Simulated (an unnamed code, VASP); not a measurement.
# TaN in VASP and in the unnamed code

File INCAR:

```
SYSTEM = TaN
PREC = Accurate
ENCUT = 700
EDIFF = 1E-6
ISMEAR = 0
SIGMA = 0.05
LREAL = .False.
LASPH = .True.
NELM = 200
ALGO = Normal
ISIF = 2
LWAVE = .False.
LCHARG = .True.
LNONCOLLINEAR = .True.
MAGMOM = 0.03 0 0.05 0.03 0 0.05 0.01 0 0.02 0.01 0 0.02
LORBIT = 11
LMAXMIX = 4
LDAU = .True.
LDAUTYPE = 2
LDAUL = 2 -1
LDAUU = 6 0
LDAUJ = 0 0
LDAUPRINT = 1
GGA = PS
LVHAR = .True.
NBANDS = 50
GGA_COMPAT = .False.
```

KPOINTS

```
regular mesh
0
Gamma
  7 7 4
  0 0 0
```

The input POSCAR:

```
TaN
1.0
    3.0500020400      0.0000000000      0.0000000000
   -1.5250010200      2.6413792500      0.0000000000
    0.0000000000      0.0000000000      4.9400015300
Ta N
2 2
Direct
    0.3333333333      0.6666666667      0.0000000000
    0.6666666667      0.3333333333      0.5000000000
    0.3333333333      0.6666666667      0.3850000000
    0.6666666667      0.3333333333      0.8850000000
```

Input for the unnamed code:

```yaml
crystal:
  lattice:
    - [3.05000204, 0.0, 0.0]
    - [-1.52500102, 2.64137925, 0.0]
    - [0.0, 0.0, 4.94000153]
  atoms:
    - { symbol: Ta, position: [0.3333333333, 0.6666666667, 0.0], spin: 2.0, spin_axis: [0.0, 0.0, 1.0] }
    - { symbol: Ta, position: [0.6666666667, 0.3333333333, 0.5], spin: 2.0, spin_axis: [0.866025, 0.0, 0.5] }
    - { symbol: "N", position: [0.3333333333, 0.6666666667, 0.385] }
    - { symbol: "N", position: [0.6666666667, 0.3333333333, 0.885] }
basis:
  ecutwfc: 420
  ecutrho_ratio: 4
kpoints:
  mp_grid: { grid: [7, 7, 4] }
hamiltonian:
  xc: pbesol
  hubbard:
    sites:
      - { site: 0, l: d, u_eff: 6.0, starting_ns: [{ occupation_matrix: s0 }] }
      - { site: 1, l: d, u_eff: 6.0, starting_ns: [{ occupation_matrix: s1 }] }
    occupation_matrices:
      s0:
        spinor_matrix:
          - [[0.02, 0.0], [0.0, 0.0], [0.0, 0.0], [0.0, 0.0], [0.0, 0.0], [0.0, 0.0], [0.0, 0.0], [0.0, 0.0], [0.0, 0.0], [0.0, 0.0]]
          - [[0.0, 0.0], [0.28994, 0.0], [0.0, 0.0], [0.0, 0.0], [-0.42846, 0.0], [0.0, 0.0], [0.0, 0.0], [0.0, 0.0], [0.0, 0.0], [0.0, 0.0]]
          - [[0.0, 0.0], [0.0, 0.0], [0.28994, 0.0], [-0.42846, 0.0], [0.0, 0.0], [0.0, 0.0], [0.0, 0.0], [0.0, 0.0], [0.0, 0.0], [0.0, 0.0]]
          - [[0.0, 0.0], [0.0, 0.0], [-0.42846, 0.0], [0.70006, 0.0], [0.0, 0.0], [0.0, 0.0], [0.0, 0.0], [0.0, 0.0], [0.0, 0.0], [0.0, 0.0]]
          - [[0.0, 0.0], [-0.42846, 0.0], [0.0, 0.0], [0.0, 0.0], [0.70006, 0.0], [0.0, 0.0], [0.0, 0.0], [0.0, 0.0], [0.0, 0.0], [0.0, 0.0]]
          - [[0.0, 0.0], [0.0, 0.0], [0.0, 0.0], [0.0, 0.0], [0.0, 0.0], [0.02, 0.0], [0.0, 0.0], [0.0, 0.0], [0.0, 0.0], [0.0, 0.0]]
          - [[0.0, 0.0], [0.0, 0.0], [0.0, 0.0], [0.0, 0.0], [0.0, 0.0], [0.0, 0.0], [0.02, 0.0], [0.0, 0.0], [0.0, 0.0], [0.0, 0.0]]
          - [[0.0, 0.0], [0.0, 0.0], [0.0, 0.0], [0.0, 0.0], [0.0, 0.0], [0.0, 0.0], [0.0, 0.0], [0.02, 0.0], [0.0, 0.0], [0.0, 0.0]]
          - [[0.0, 0.0], [0.0, 0.0], [0.0, 0.0], [0.0, 0.0], [0.0, 0.0], [0.0, 0.0], [0.0, 0.0], [0.0, 0.0], [0.02, 0.0], [0.0, 0.0]]
          - [[0.0, 0.0], [0.0, 0.0], [0.0, 0.0], [0.0, 0.0], [0.0, 0.0], [0.0, 0.0], [0.0, 0.0], [0.0, 0.0], [0.0, 0.0], [0.02, 0.0]]
      s1:
        spinor_matrix:
          - [[0.02, 0.0], [0.0, 0.0], [0.0, 0.0], [0.0, 0.0], [0.0, 0.0], [0.0, 0.0], [0.0, 0.0], [0.0, 0.0], [0.0, 0.0], [0.0, 0.0]]
          - [[0.0, 0.0], [0.22245, 0.0], [0.0, 0.0], [0.0, 0.0], [0.32134, 0.0], [0.0, 0.0], [0.11689, 0.0], [0.0, 0.0], [0.0, 0.0], [0.18553, 0.0]]
          - [[0.0, 0.0], [0.0, 0.0], [0.22245, 0.0], [0.32134, 0.0], [0.0, 0.0], [0.0, 0.0], [0.0, 0.0], [0.11689, 0.0], [0.18553, 0.0], [0.0, 0.0]]
          - [[0.0, 0.0], [0.0, 0.0], [0.32134, 0.0], [0.53005, 0.0], [0.0, 0.0], [0.0, 0.0], [0.0, 0.0], [0.18553, 0.0], [0.29448, 0.0], [0.0, 0.0]]
          - [[0.0, 0.0], [0.32134, 0.0], [0.0, 0.0], [0.0, 0.0], [0.53005, 0.0], [0.0, 0.0], [0.18553, 0.0], [0.0, 0.0], [0.0, 0.0], [0.29448, 0.0]]
          - [[0.0, 0.0], [0.0, 0.0], [0.0, 0.0], [0.0, 0.0], [0.0, 0.0], [0.02, 0.0], [0.0, 0.0], [0.0, 0.0], [0.0, 0.0], [0.0, 0.0]]
          - [[0.0, 0.0], [0.11689, 0.0], [0.0, 0.0], [0.0, 0.0], [0.18553, 0.0], [0.0, 0.0], [0.08748, 0.0], [0.0, 0.0], [0.0, 0.0], [0.10711, 0.0]]
          - [[0.0, 0.0], [0.0, 0.0], [0.11689, 0.0], [0.18553, 0.0], [0.0, 0.0], [0.0, 0.0], [0.0, 0.0], [0.08748, 0.0], [0.10711, 0.0], [0.0, 0.0]]
          - [[0.0, 0.0], [0.0, 0.0], [0.18553, 0.0], [0.29448, 0.0], [0.0, 0.0], [0.0, 0.0], [0.0, 0.0], [0.10711, 0.0], [0.19002, 0.0], [0.0, 0.0]]
          - [[0.0, 0.0], [0.18553, 0.0], [0.0, 0.0], [0.0, 0.0], [0.29448, 0.0], [0.0, 0.0], [0.10711, 0.0], [0.0, 0.0], [0.0, 0.0], [0.19002, 0.0]]
    ns_hold: { iters: 8 }
scf:
  occupations: { method: gaussian, width: 0.05 }
  lower_state_search: "off"
  max_iter: 150
output:
  forces: true
  stress: true
  eigenvalues: true
  populations: true
  hubbard: { sites: [{ site: 0, l: d }, { site: 1, l: d }] }
  write_density: true
  write_potential: true
  elf: true
  volumetric_format: npy
magnetization:
  noncollinear: true
  spin_orbit: false
```

Alike in both runs: task single point; functional PBEsol; k mesh 7 × 7 × 4; occupations gaussian, width 0.05 eV; non-collinear spin; Hubbard terms Ta d U = 6.0 eV.

|  | VASP | unnamed code |
| --- | --- | --- |
| version | VASP 6.6.1 | unnamed code |
| potentials or method | VASP PAW PBE potentials, release 64 (Ta_sv_GW, N) | scalar-relativistic, plane waves, PAW |
| plane-wave cutoff (eV) | 700 | 420 |
| valence electrons in the cell | 36 | 36 |

```tsv
	VASP	unnamed code	unnamed code less VASP
gap on the k mesh at the Fermi level (eV)	none	none	-
rms of the force components (eV/Å)	1.376	1.297	-0.0789
net moment per atom (μB)	0.01	0.04	+0.037
size of the moment on the site where the two differ most (μB)	0.01	0.05	+0.045
```

VASP's potentials were made for PBE, not for PBEsol. Site moments also hang on the region over which each program counts them. The programs project onto different local orbitals, so the same U acts differently, and such runs can settle in different states. Atom by atom the forces differ by 0.079 eV/Å (rms over components). A gap of «none» marks a metal or a gap that the smearing closes. The unnamed code's warnings: filled band counts differ across k points, seeded moment not kept, specified occupation not kept.

Neither program's run includes spin-orbit coupling.

Cost of the runs:

|  | VASP | unnamed code |
| --- | --- | --- |
| wall time | not given | 5.8 min |
| run on | 1 core | 2 threads |
| processor | Intel Xeon Platinum 8259CL (Skylake/Cascade Lake) | Arm Neoverse N1 |
| launch command | `mpirun -np 1 vasp_ncl > vasp.out` | `dft run input.yaml --threads 2 --pin off --max-ram 3072MiB --backend cpu --events-out ev --progress --plain --runs-dir out` |

Each time is that of a single run on a shared host, so it is rough. A time includes anything else that the run computed. The unnamed code was a development build.
